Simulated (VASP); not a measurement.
# Ge: single point with PBE+D3(BJ)

Ge, a sheet with vacuum:

```xyz
2
Lattice="4.0212 0.0000 0.0000 -2.0106 3.4825 0.0000 0.0000 0.0000 25.1600" Properties=species:S:1:pos:R:3 pbc="T T T"
Ge    0.0000    2.3216    6.9976
Ge    2.0106    1.1608    7.6824
```

```json
{"Program": "VASP 6.6.1", "Task": "single point", "Functional": "PBE", "Dispersion": "D3(BJ)", "Potentials or basis": "VASP PAW PBE potentials, release 64 (Ge_d)", "Cutoff": "410 eV", "k mesh": "12 × 12 × 1", "Occupations": "gaussian, width 0.03 eV", "Spin": "no spin polarisation"}
```

```yaml
Largest_force: 0.003 eV/Å
Band_gap_on_the_k_mesh: zero (filled and empty bands touch)
Dispersion_energy_per_atom: -0.154 eV
```

Forces in eV/Å, atoms in the order of the input:
```
Ge   0.000  0.000 -0.003
Ge   0.000  0.000  0.003
```

Levels at points of the mesh, in eV from the Fermi level:
```csv
k point,band 12,band 13,band 14,band 15,band 16,band 17
"(0.00, 0.00, 0.00)",-3.53,-0.44,-0.44,0.59,2.30,3.91
"(0.50, 0.00, 0.00)",-7.41,-1.99,-1.16,0.69,1.67,5.46
```

It took 2.5 min on 1 thread of Intel(R) Xeon(R) Processor (Emerald Rapids) (shared host), peak memory 0.38 GiB.
